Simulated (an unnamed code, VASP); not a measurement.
**One calculation of SiO2, two programs**

```xyz
3
Lattice="2.6724 0.0000 0.0000 -1.3362 2.3144 0.0000 0.0000 0.0000 27.8288" Properties=species:S:1:pos:R:3 pbc="T T T"
Si    0.0000    0.0000    9.0000
O     0.0000    1.5429    9.9027
O     1.3362    0.7715    8.0973
```

Alike in both runs: task single point; functional HSE06; k mesh 6 × 6 × 1; no spin polarisation.

|  | VASP | unnamed code |
| --- | --- | --- |
| version | VASP 6.6.1 | unnamed code |
| potentials or method | VASP PAW PBE potentials, release 64 (Si, O) | plane waves, PAW |
| plane-wave cutoff (eV) | 520 | 420 |
| occupations | gaussian, width 0.01 eV | fixed |
| valence electrons in the cell | 16 | 16 |

```tsv
	VASP	unnamed code	unnamed code less VASP
gap on the k mesh at the Fermi level (eV)	8.89	8.91	+0.023
rms of the force components (eV/Å)	0.064	0.062	-0.0023
```

Atom by atom the forces differ by 0.002 eV/Å (rms over components). The unnamed code's warnings: stress exchange threshold loose, stress scf threshold loose.

The k mesh is coarse, so the values compare programs but aren't converged.

Cost of the runs:

|  | VASP | unnamed code |
| --- | --- | --- |
| wall time | not given | 11 s |
| run on | 1 core | 4 threads |
| processor | Intel Xeon Platinum 8488C (Sapphire Rapids) | Intel Xeon 6975P-C (Granite Rapids) |
| launch command | `mpirun -np 1 vasp_std > vasp.out` | `dft run input.yaml --threads 4 --pin off --max-ram 4608MiB --backend cpu --events-out ev --progress --plain --runs-dir out` |

Each run was timed once on a shared host, so it is rough. A time includes anything else that the run computed. The unnamed code was a development build.
